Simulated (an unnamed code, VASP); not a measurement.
**Two plane-wave programs on Rh**

Contents of INCAR:

```
SYSTEM = Rh
  PREC = Accurate
  ENCUT = 500
  EDIFF = 1E-7
  ISMEAR = 0
  SIGMA = 0.1
  LREAL = .FALSE.
  LASPH = .TRUE.
  NELM = 120
  ALGO = Normal
  ISIF = 3
  LWAVE = .FALSE.
  LCHARG = .FALSE.
  GGA = PS
  IBRION = 2
  NSW = 100
  EDIFFG = -0.01
  GGA_COMPAT = .FALSE.
  NELMIN = 4
  KPAR = 4
```

File KPOINTS:

```
Automatic mesh
0
G
  24 24 24
  0 0 0
```

File POSCAR:

```
Rh
1.0
    0.0000000000      2.2489703955      4.7638701722
    1.3287629553      0.0000000000      4.7638701722
    1.3287629553      2.2489703955      0.0000000000
Rh
2
Direct
    0.8716650950      0.8716650950      0.1283349050
    0.1283349050      0.1283349050      0.8716650950
```

Input for the unnamed code:

```yaml
crystal:
  lattice:
    - [0.0, 2.2489703955, 4.7638701722]
    - [1.3287629553, 0.0, 4.7638701722]
    - [1.3287629553, 2.2489703955, 0.0]
  atoms:
    - { symbol: Rh, position: [0.871665095, 0.871665095, 0.128334905] }
    - { symbol: Rh, position: [0.128334905, 0.128334905, 0.871665095] }
basis:
  ecutwfc: 420
kpoints:
  mp_grid: { grid: [24, 24, 24] }
hamiltonian:
  xc: pbesol
scf:
  occupations: { method: gaussian, width: 0.1 }
output:
  forces: true
  stress: true
  eigenvalues: true
relax:
  adjacent_minimum: "off"
  f_tol: 0.01
  max_steps: 80
  cell: { stress_tol: 0.05 }
```

Alike in both runs: task relaxation of cell and atoms; functional PBEsol; k mesh 24 × 24 × 24; occupations gaussian, width 0.1 eV; no spin polarisation.

```csv
,VASP,unnamed code
version,VASP 6.6.1,unnamed code
potentials or method,"VASP PAW PBE potentials, release 64 (Rh_pv)","scalar-relativistic, plane waves, PAW"
plane-wave cutoff (eV),500,420
valence electrons in the cell,30,34
```

```csv
,VASP,unnamed code,unnamed code less VASP
"gap on the k mesh at the Fermi level, each at its own relaxed structure (eV)",none,none,-
relaxed volume (Å³/atom),14.22,14.22,+0.001
relaxed length of the cell vector where the two differ most in proportion (Å),4.945,4.946,+0.0007
```

VASP's potentials were made for PBE, not for PBEsol. A gap of «none» marks a metal or a gap that the smearing closes. VASP's potentials hold 30 valence electrons a cell and the unnamed code's 34, so a difference there can come from the potentials and not from the codes.
